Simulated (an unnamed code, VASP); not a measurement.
One calculation of BiSb4, two programs

```xyz
5
Lattice="4.4097 0.0000 0.0000 0.0000 4.4097 0.0000 0.0000 0.0000 8.2290" Properties=species:S:1:pos:R:3 pbc="T T T"
Sb    0.0000    2.2048    5.7268
Sb    2.2048    0.0000    5.7268
Sb    0.0000    2.2048    2.5021
Sb    2.2048    0.0000    2.5021
Bi    0.0000    0.0000    0.0000
```

Alike in both runs: functional PBE; k mesh 4 × 4 × 2; occupations gaussian, width 0.2 eV; no spin polarisation.

The unnamed code relaxed the structure, and its values are those at the end. VASP's run is a single point on that final structure, the one shown.

|  | VASP | unnamed code |
| --- | --- | --- |
| version | VASP 6.6.1 | unnamed code |
| potentials or method | VASP PAW PBE potentials, release 64 (Sb, Bi_d) | scalar-relativistic, plane waves, PAW |
| plane-wave cutoff (eV) | 520 | 420 |
| valence electrons in the cell | 35 | 75 |

The unnamed code gave:

| Property | Result |
| --- | --- |
| gap on the k mesh at the Fermi level (eV) | none |
| pressure (GPa) | 0.1 |
| rms of the force components (eV/Å) | 0.040 |

Which values does VASP return?

gap on the k mesh at the Fermi level (eV): none; pressure (GPa): 0.0; rms of the force components (eV/Å): 0.040.

A gap of «none» marks a metal or a gap that the smearing closes. VASP's potentials hold 35 valence electrons a cell and the unnamed code's 75, so a difference there can come from the potentials and not from the codes.

The k mesh is coarse, so the values compare programs but aren't converged. Neither program's run includes spin-orbit coupling.

Run times:

- unnamed code: 41 s of wall time on 1 thread of an Arm Neoverse V2, started by `dft run input.yaml --threads 1 --pin off --max-ram 2560MiB --backend cpu --events-out ev --progress --plain --runs-dir out`.

Each run was timed once on a host shared with other jobs, which can slow it. The unnamed code's time covers its whole relaxation, of 8 steps. The unnamed code was a development build.
